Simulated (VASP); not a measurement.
A run of VASP 6.6.1 is set up as follows.

Contents of INCAR:

```
PREC = Accurate
ENCUT = 520
EDIFF = 1E-6
ISMEAR = -1
SIGMA = 0.01
LREAL = False
LASPH = True
NELM = 200
ALGO = Normal
ISIF = 2
LWAVE = False
LCHARG = False
ISPIN = 2
MAGMOM = 0.09 0.01 0 0 0 0 0.01 0.01 0 0 0.01 0 0.09 0 0.04 0.03 0.01 0 0 0 0 0 0.03 0.01 0.02 0 0.01
LORBIT = 11
NUPDOWN = 1.0
GGA = PE
NBANDS = 84
GGA_COMPAT = False
```

KPOINTS

```
regular mesh
0
Gamma
  1 1 1
```

Contents of POSCAR:

```
Si4N5
1.0
    7.6639217100      0.0000000000      0.0000000000
   -3.8319608600      6.6371509000      0.0000000000
    0.0000000000      0.0000000000      5.8525451500
Si N
12 15
Direct
    0.2145063033      0.8093909692      0.3762721933
    0.3936057398      0.2227372893      0.1406068606
    0.8206029840      0.5891928719      0.1214083756
    0.1628383426      0.4605882925      0.3760809944
    0.6099484707      0.7519717534      0.3758844987
    0.7589367570      0.1709210800      0.1300013892
    0.2253181730      0.8146732056      0.8764224570
    0.3935596061      0.2218869244      0.6125845949
    0.8204295005      0.5890077021      0.6309962427
    0.1687846217      0.3978261214      0.8762374093
    0.6063564346      0.7815818983      0.8761063552
    0.7591446158      0.1708850706      0.6222388562
    0.3991684746      0.5026583018      0.3745126170
    0.6552411814      0.3294271944      0.1317322601
    0.9503197646      0.6641877014      0.3762897925
    0.2877622294      0.9537331749      0.1300183049
    0.7053175764      0.7340434282      0.1137783619
    0.0250510361      0.3321221761      0.1323041481
    0.6826257570      0.0154822456      0.3761329377
    0.3380972336      0.6630724638      0.8761220749
    0.6552575690      0.3292023992      0.6208165690
    0.9665919430      0.6471804039      0.8761485591
    0.2876645836      0.9534334981      0.6227429104
    0.7042293815      0.7330552029      0.6382717099
    0.3077606811      0.2731851403      0.8762411683
    0.0253023727      0.3321060547      0.6199829146
    0.6930502651      0.0395053546      0.8761022544
```

Potentials or basis: VASP PAW PBE potentials, release 64 (Si, N).

Command:

```console
$ cat potpaw_PBE.64/Si/POTCAR potpaw_PBE.64/N/POTCAR > POTCAR
$ mpirun -np 1 vasp_gam > vasp.out
```

Task: What does it give for the largest force?

Result: 0.218 eV/Å.

Task: Predict the pressure.

Result: -0.6 GPa.

Stress tensor (GPa, compression positive):
```
 1.21 -1.40  0.00
-1.40 -7.43 -0.07
 0.00 -0.07  4.31
```

Caveat: the k points lie up to 1.07 Å⁻¹ apart, too coarse for converged energies, forces and pressures; the total moment is fixed, so each spin has its own Fermi level and the state may be an excited one.

Run time: the PBE single point behind this (27 atoms in its input) took 2.6 min on one MPI rank of Intel Xeon (Emerald Rapids). The host was shared, so the time is rough.
